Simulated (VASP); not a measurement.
Here is a VASP 6.6.1 calculation.

INCAR

```
PREC     = Accurate       # precision mode
ENCUT    = 520            # plane-wave cutoff, eV
EDIFF    = 1E-6           # SCF threshold, eV
ISMEAR   = 0              # smearing method
SIGMA    = 0.05           # smearing width, eV
LREAL    = F              # projectors in reciprocal space
LASPH    = T              # aspherical terms in the spheres
NELM     = 200            # most SCF steps
ALGO     = Normal         # electronic algorithm
ISIF     = 2              # what is computed and relaxed
LWAVE    = F              # write WAVECAR
LCHARG   = F              # write CHGCAR
ISPIN    = 2              # spin polarisation
MAGMOM   = 0 0 0 0 0 0    # initial moments
LORBIT   = 11             # projections on sites
LDIPOL   = T            
IDIPOL   = 3            
DIPOL    = 0.5 0.5 0.386
GGA      = PE             # functional
IVDW     = 12             # dispersion correction
NBANDS   = 39             # bands
GGA_COMPAT= F            
NELMDL   = -8
```

KPOINTS

```
regular mesh
0
Gamma
  9 9 1
```

Contents of POSCAR:

```
SnO2
1.0
    3.0899079912      0.0000000000      0.0000000000
   -1.5449539956      2.6759388157      0.0000000000
    0.0000000000      0.0000000000     22.4214622720
Sn O
2 4
Direct
    0.0000000000      0.0000000000      0.2555750155
    0.8888888889     -0.8888888889      0.5169643515
    0.3333333333      0.6666666667      0.3104494725
    0.3333333333      0.6666666667      0.2007005585
    1.2222222222     -0.2222222222      0.5718388086
    1.2222222222     -0.2222222222      0.4620898945
```

Potentials or basis: VASP PAW PBE potentials, release 64 (Sn_d, O).

Launch:

```sh
$ cat potpaw_PBE.64/Sn_d/POTCAR potpaw_PBE.64/O/POTCAR > POTCAR
$ mpirun -np 1 vasp_std > vasp.out
```

Task: What does it give for the net moment?

Result: 0.00 μB per cell.

Task: Estimate the band gap on the k mesh.

Result: 0.51 eV (least direct gap 1.14 eV).

Task: Predict the dispersion energy per atom.

Result: -0.140 eV.

Forces on the atoms (eV/Å):
```
Sn   0.001  0.000  0.034
Sn   0.000  0.000 -0.033
O    0.006 -0.004  0.090
O   -0.001  0.001 -0.070
O    0.001 -0.001  0.070
O   -0.007  0.004 -0.090
```

Caveat: semilocal functionals underestimate gaps, and a narrow one can read as zero; spin-orbit coupling is left out, which moves the levels of the heavy elements.

Timing: the PBE+D3(BJ) single point behind this (6 atoms in its input) took 9 min of wall time on one MPI rank of virtual AMD Turin. The host was shared, so the time is rough.
